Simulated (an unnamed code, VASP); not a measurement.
# TiO2: VASP beside the unnamed code

```
Ti O
1.0
     4.59684    0.00000    0.00000
     0.00000    4.59684    0.00000
     0.00000    0.00000    2.95351
Ti O
2 4
Direct
  0.50000 0.50000 0.50000
  0.00000 0.00000 0.00000
  0.19536 0.80464 0.50000
  0.80464 0.19536 0.50000
  0.30464 0.30464 0.00000
  0.69536 0.69536 0.00000
```

Alike in both runs: task single point; functional HSE06; k mesh 4 × 4 × 6; no spin polarisation.

|  | VASP | unnamed code |
| --- | --- | --- |
| version | VASP 6.6.1 | unnamed code |
| potentials or method | VASP PAW PBE potentials, release 64 (Ti_sv, O) | plane waves, PAW |
| plane-wave cutoff (eV) | 520 | 420 |
| occupations | gaussian, width 0.01 eV | fixed |
| valence electrons in the cell | 48 | 48 |

VASP gave:

```
gap on the k mesh at the Fermi level (eV)                     : 3.35
pressure (GPa)                                                : -2.2
traceless stress, the component that is largest in VASP (GPa) : -0.20
rms of the force components (eV/Å)                            : 0.052
```

**Question.** Which values does the unnamed code return?

**Answer.** gap on the k mesh at the Fermi level (eV): 3.38; pressure (GPa): -2.8; traceless stress, the component that is largest in VASP (GPa): -0.39; rms of the force components (eV/Å): 0.068.

Atom by atom the forces differ by 0.015 eV/Å (rms over components). The unnamed code's warnings: stress exchange threshold loose, stress scf threshold loose.

Cost of the runs:

|  | VASP | unnamed code |
| --- | --- | --- |
| wall time | not given | 90 s |
| run on | 4 cores (one MPI rank each) | 2 threads |
| processor | Intel Xeon Platinum 8259CL (Skylake/Cascade Lake) | AMD EPYC 7R13 (Zen 3) |
| GPUs | none | 1 NVIDIA H100 GPU |
| launch command | `mpirun -np 4 vasp_std > vasp.out` | not recorded |

Each run was timed once on a shared host, so it is rough. A run may also have computed things that aren't shown. The unnamed code was a development build. These times show the scale of the cost.
